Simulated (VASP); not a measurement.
# TaSn (F-43m) in VASP: notebook, part 2 of 2

VASP 6.6.1.

**3. Relaxation of cell and atoms, PBE**

The input, INCAR:

```
SYSTEM = TaSn
PREC = Accurate ; ENCUT = 600
EDIFF = 1E-6 ; ISMEAR = 0
SIGMA = 0.1 ; LREAL = .FALSE.
LASPH = .TRUE. ; NELM = 60
ALGO = Fast ; ISIF = 3
LWAVE = .FALSE. ; LCHARG = .FALSE.
GGA = PE ; IBRION = 2
NSW = 100 ; EDIFFG = -0.01
```

The input, KPOINTS:

```
regular mesh
0
G
  16 16 16
  0 0 0
```

The input, POSCAR:

```
TaSn
1.0
    0.0000000000      3.1611068615      3.1611068615
    3.1611068615      0.0000000000      3.1611068615
    3.1611068615      3.1611068615      0.0000000000
Ta Sn
1 1
Direct
    0.0000000000      0.0000000000      0.0000000000
    0.7500000000      0.7500000000      0.7500000000
```

Potentials or basis: VASP PAW PBE potentials, release 64 (Ta_pv, Sn_d).

On the command line:

```console
cat potpaw_PBE.64/Ta_pv/POTCAR potpaw_PBE.64/Sn_d/POTCAR > POTCAR
mpirun -np 1 vasp_std > vasp.out
```

OUTCAR:

```text
SYSTEM = TaSn
   PREC = Accurate
   ENCUT = 600
   EDIFF = 1E-6
   ISMEAR = 0
   LREAL = .FALSE.
   LASPH = .TRUE.
   NELM = 60
   ISIF = 3
   GGA = PE
   IBRION = 2
   NSW = 100
   EDIFFG = -0.01

 ion  position               nearest neighbor table
   1  0.000  0.000  0.000-   2 2.74   2 2.74   2 2.74   2 2.74
   2  0.750  0.750  0.750-   1 2.74   1 2.74   1 2.74   1 2.74

  LATTYP: Found a face centered cubic cell.
 ALAT       =     6.3222137230

  Lattice vectors:

 A1 = (   0.0000000000,   3.1611068615,   3.1611068615)
 A2 = (   3.1611068615,   0.0000000000,   3.1611068615)
 A3 = (   3.1611068615,   3.1611068615,   0.0000000000)

Analysis of symmetry for initial positions (statically):
=====================================================================
 Subroutine PRICEL returns:
 Original cell was already a primitive cell.

 Routine SETGRP: Setting up the symmetry group for a
 face centered cubic supercell.

 Subroutine GETGRP returns: Found 24 space group operations
 (whereof 24 operations were pure point group operations)
 out of a pool of 48 trial point group operations.

The static configuration has the point symmetry T_d .

Analysis of symmetry for dynamics (positions and initial velocities):
=====================================================================
 Subroutine PRICEL returns:
 Original cell was already a primitive cell.

 Routine SETGRP: Setting up the symmetry group for a
 face centered cubic supercell.

 Subroutine GETGRP returns: Found 24 space group operations
 (whereof 24 operations were pure point group operations)
 out of a pool of 48 trial point group operations.

The dynamic configuration has the point symmetry T_d .

 Subroutine INISYM returns: Found 24 space group operations
 (whereof 24 operations are pure point group operations),
 and found     1 'primitive' translations

----------------------------------------------------------------------------------------

                                     Primitive cell

  volume of cell :      63.1753

  direct lattice vectors                    reciprocal lattice vectors
     0.000000000  3.161106861  3.161106861    -0.158172445  0.158172445  0.158172445
     3.161106861  0.000000000  3.161106861     0.158172445 -0.158172445  0.158172445
     3.161106861  3.161106861  0.000000000     0.158172445  0.158172445 -0.158172445

  length of vectors
     4.470480196  4.470480196  4.470480196     0.273962710  0.273962710  0.273962710

  position of ions in fractional coordinates (direct lattice)
     0.000000000  0.000000000  0.000000000
     0.750000000  0.750000000  0.750000000

  ion indices of the primitive-cell ions
   primitive index   ion index
                 1           1
                 2           2

----------------------------------------------------------------------------------------

 KPOINTS: regular mesh

Automatic generation of k-mesh.
 Grid dimensions read from file:
 generate k-points for:   16   16   16

 Generating k-lattice:

  Cartesian coordinates                     Fractional coordinates (reciprocal lattice)
    -0.009885778  0.009885778  0.009885778     0.062500000  0.000000000  0.000000000
     0.009885778 -0.009885778  0.009885778     0.000000000  0.062500000  0.000000000
     0.009885778  0.009885778 -0.009885778     0.000000000  0.000000000  0.062500000

  Length of vectors
     0.017122669  0.017122669  0.017122669

  Shift w.r.t. Gamma in fractional coordinates (k-lattice)
     0.000000000  0.000000000  0.000000000

 Subroutine IBZKPT returns following result:
 ===========================================

 Found    145 irreducible k-points:

 Following reciprocal coordinates:
            Coordinates               Weight
  0.000000  0.000000  0.000000      1.000000
  0.062500  0.000000  0.000000      8.000000
  0.125000  0.000000  0.000000      8.000000
  0.187500  0.000000  0.000000      8.000000
  0.250000  0.000000  0.000000      8.000000
  0.312500  0.000000  0.000000      8.000000
[... 16 lines left out ...]
 -0.125000  0.062500  0.000000     24.000000
 -0.062500  0.062500  0.000000     12.000000
 [... further k-points ...]
   k-points           NKPTS =    145   k-points in BZ     NKDIM =    145   number of bands    NBANDS=     16
   number of dos      NEDOS =    301   number of ions     NIONS =      2
   total plane-waves  NPLWV =  46656
   dimension x,y,z NGX =    36 NGY =   36 NGZ =   36
   dimension x,y,z NGXF=    72 NGYF=   72 NGZF=   72
   ions per type =               1   1
   NGX,Y,Z   is equivalent  to a cutoff of  13.39, 13.39, 13.39 a.u.
   NGXF,Y,Z  is equivalent  to a cutoff of  26.77, 26.77, 26.77 a.u.
 SYSTEM =  TaSn
   PREC   = accura    normal or accurate (medium, high low for compatibility)
   ISTART =      0    job   : 0-new  1-cont  2-samecut
   ICHARG =      2    charge: 1-file 2-atom 10-const
   ISPIN  =      1    spin polarized calculation?
   LNONCOLLINEAR =      F non collinear calculations
   LSORBIT =      F    spin-orbit coupling
   LASPH  =      T    aspherical Exc in radial PAW
   ENCUT  =  600.0 eV  44.10 Ry    6.64 a.u.   8.93  8.93  8.93*2*pi/ulx,y,z
   NELM   =     60;   NELMIN=  2; NELMDL= -5     # of ELM steps
   EDIFF  = 0.1E-05   stopping-criterion for ELM
   LREAL  =      F    real-space projection
   EDIFFG = -.1E-01   stopping-criterion for IOM
   NSW    =    100    number of steps for IOM
   IBRION =      2    ionic relax: 0-MD 1-quasi-New 2-CG
   NFREE  =      1    steps in history (QN), initial steepest desc. (CG)
   ISIF   =      3    stress and relaxation
   ISYM   =      2    0-nonsym 1-usesym 2-fastsym
   POTIM  = 0.5000    time-step for ionic-motion
   TEBEG  =    0.0;   TEEND  =   0.0 temperature during run
   PSTRESS=    0.0 pullay stress
   NELECT =      25.0000    total number of electrons
   NUPDOWN=      -1.0000    fix difference up-down
   EMIN   =  10.00;   EMAX   =-10.00  energy-range for DOS
   EFERMI =   0.00;   METHOD = LEGACY
   ISMEAR =     0;   SIGMA  =   0.10  broadening in eV -4-tet -1-fermi 0-gaus
   EFERMI_NEDOS =   21; number of points for ismear=-14 and -15
   IALGO  =     68    algorithm
   IMIX   =      4    mixing-type and parameters
     AMIX     =   0.40;   BMIX     =  1.00
     AMIX_MAG =   1.60;   BMIX_MAG =  1.00
  volume/ion in A,a.u.               =      31.59       213.16
  Fermi-wavevector in a.u.,A,eV,Ry     =   1.201911  2.271283 19.654842  1.444590
  Thomas-Fermi vector in A             =   2.337707
   LORBIT       =      0    0 simple, 1 ext, 2 COOP (PROOUT), +10 PAW based schemes
   GGA     = PE    functional components
   LHFCALC =     F    Hartree Fock is set to
   AEXX    =    0.0000 exact exchange contribution
   IVDW    =     0    specifies the selected vdW correction
   LEPSILON=     F    determine dielectric tensor
   LRPA    =     F    only Hartree local field effects (RPA)
 conjugate gradient relaxation of ions
 non-spin polarized calculation
 RMM-DIIS sequential band-by-band and
 Gauss-broadening in eV      SIGMA  =   0.10
  energy-cutoff  :      600.00
  volume of cell :       63.18
 maximum number of plane-waves:      2148
   NGX = 17   NGY = 17   NGZ = 17

--------------------------------------- Ionic step        1  -------------------------------------------

 number of electron      25.0000001 magnetization

 Free energy of the ion-electron system (eV)
  ---------------------------------------------------
  ext. energy  EPLUGINS =         0.00000000
  ---------------------------------------------------
  free energy    TOTEN  =       -12.50241223 eV

  energy without entropy =      -12.49087135  energy(sigma->0) =      -12.49664179

------------------------ aborting loop because EDIFF is reached ----------------------------------------

  FORCE on cell =-STRESS in cart. coord.  units (eV):
  Direction    XX          YY          ZZ          XY          YZ          ZX
  --------------------------------------------------------------------------------------
  -------------------------------------------------------------------------------------
  Total        0.0290909      0.0290909      0.0290909      0.0000000     -0.0000000      0.0000000
  in kB        0.7377699      0.7377699      0.7377699      0.0000000     -0.0000000      0.0000000
  external PRESSURE =       0.7377699 kB  Pullay stress =       0.0000000 kB
[... 59 lines left out ...]
--------------------------------------- Ionic step        3  -------------------------------------------

 number of electron      25.0000001 magnetization

 Free energy of the ion-electron system (eV)
  ---------------------------------------------------
  ext. energy  EPLUGINS =         0.00000000
  ---------------------------------------------------
  free energy    TOTEN  =       -12.50242856 eV

  energy without entropy =      -12.49086651  energy(sigma->0) =      -12.49664754

 E-fermi :   3.8619     XC(G=0):  -9.4576

 val. band max:        3.8591098457   @ k =   0.3125   0.1875   0.0625
 cond. band min:       3.8704405926   @ k =   0.3750   0.1875   0.0000
 fundamental gap:      0.0113307469
 Fermi energy:         3.8619155086

 k-point     1 :       0.0000    0.0000    0.0000
  band No.  band energies     occupation
      1     -31.4219      2.00000
      2     -31.4219      2.00000
      3     -31.4219      2.00000
      4     -16.6555      2.00000
      5     -16.6555      2.00000
      6     -16.6555      2.00000
[... 433 lines left out ...]
      3     -31.4219      2.00000
      4     -16.6576      2.00000
      5     -16.6561      2.00000
      6     -16.6559      2.00000
[... 8 lines left out ...]
     15       7.9553      0.00000
     16       9.1263      0.00000

 [... further k-points ...]
[... 5 lines left out ...]
  --------------------------------------------------------------------------------------
  -------------------------------------------------------------------------------------
  Total        0.0029762      0.0029762      0.0029762      0.0000000      0.0000000      0.0000000
  in kB        0.0753957      0.0753957      0.0753957      0.0000000      0.0000000      0.0000000
  external PRESSURE =       0.0753957 kB  Pullay stress =       0.0000000 kB
[... 17 lines left out ...]
  FREE ENERGIE OF THE ION-ELECTRON SYSTEM (eV)
  ---------------------------------------------------
  free  energy   TOTEN  =       -12.5024285641 eV

  energy  without entropy=      -12.4908665068  energy(sigma->0) =      -12.49664754

 reached required accuracy - stopping structural energy minimisation
```

OSZICAR:

```text
N       E                     dE             d eps       ncg     rms          rms(c)
DAV:   1     0.200403634709E+03    0.20040E+03   -0.14578E+04  4640   0.209E+03
DAV:   2    -0.205458397494E+01   -0.20246E+03   -0.20112E+03  5312   0.470E+02
DAV:   3    -0.133785934518E+02   -0.11324E+02   -0.11248E+02  6008   0.105E+02
[... 33 lines left out ...]
RMM:   2    -0.125024542370E+02    0.23767E-03   -0.47417E-04  5014   0.252E-01    0.352E-02
RMM:   3    -0.125024294811E+02    0.24756E-04   -0.22845E-04  5268   0.153E-01    0.139E-02
RMM:   4    -0.125024332150E+02   -0.37340E-05   -0.67303E-05  4979   0.583E-02    0.126E-02
RMM:   5    -0.125024279011E+02    0.53139E-05   -0.19574E-05  4445   0.366E-02    0.267E-03
RMM:   6    -0.125024285641E+02   -0.66292E-06   -0.86851E-06  4267   0.204E-02
   3 F= -.12502429E+02 E0= -.12496648E+02  d E =-.163314E-04
```

CONTCAR:

```text
TaSn
   1.00000000000000
     0.0000000000000000    3.1622560735657816    3.1622560735657816
     3.1622560735657816   -0.0000000000000000    3.1622560735657816
     3.1622560735657816    3.1622560735657816   -0.0000000000000000
  Ta              Sn
     1     1
Direct
     0.0000000000000000    0.0000000000000000    0.0000000000000000
     0.7500000000000000    0.7500000000000000    0.7500000000000000

  0.00000000E+00  0.00000000E+00  0.00000000E+00
  0.00000000E+00  0.00000000E+00  0.00000000E+00
```

Wall time 3.2 min (1 thread of Intel Xeon 6975P-C (Granite Rapids), shared host); peak memory 0.37 GiB.

What came out:

| Item | Value |
| --- | --- |
| Free energy | -12.5024 eV |
| Relaxed volume | 31.62 Å³/atom |
| Relaxed cell | a = 4.472 Å, b = 4.472 Å, c = 4.472 Å, α = 60.00°, β = 60.00°, γ = 60.00° |
| Space group after relaxing (to 0.1 Å) | F-43m (No. 216) |
| Energy gained by relaxing | 0.0 meV/atom |
| Ionic steps | 3 |
| Pressure after relaxing | 0.0 GPa |
| Band gap on the k mesh | zero (an odd number of electrons rules out a gap without spin polarisation) |

Final structure:
```xyz
2
Lattice="0.0000 3.1623 3.1623 3.1623 0.0000 3.1623 3.1623 3.1623 0.0000" Properties=species:S:1:pos:R:3 pbc="T T T"
Ta    0.0000    0.0000    0.0000
Sn    4.7434    4.7434    4.7434
```

Levels at points of the mesh, in eV from the Fermi level:
```csv
k point,band 10,band 11,band 12,band 13,band 14,band 15
"(0.00, 0.00, 0.00)",-1.84,-1.84,-1.84,0.38,0.38,3.90
"(0.50, 0.00, 0.00)",-3.30,-1.54,-1.54,0.50,0.62,0.62
"(0.50, 0.50, 0.00)",-3.71,-0.63,-0.63,-0.50,0.30,0.75
```

Caveat: spin-orbit coupling is left out, which moves the levels of the heavy elements.
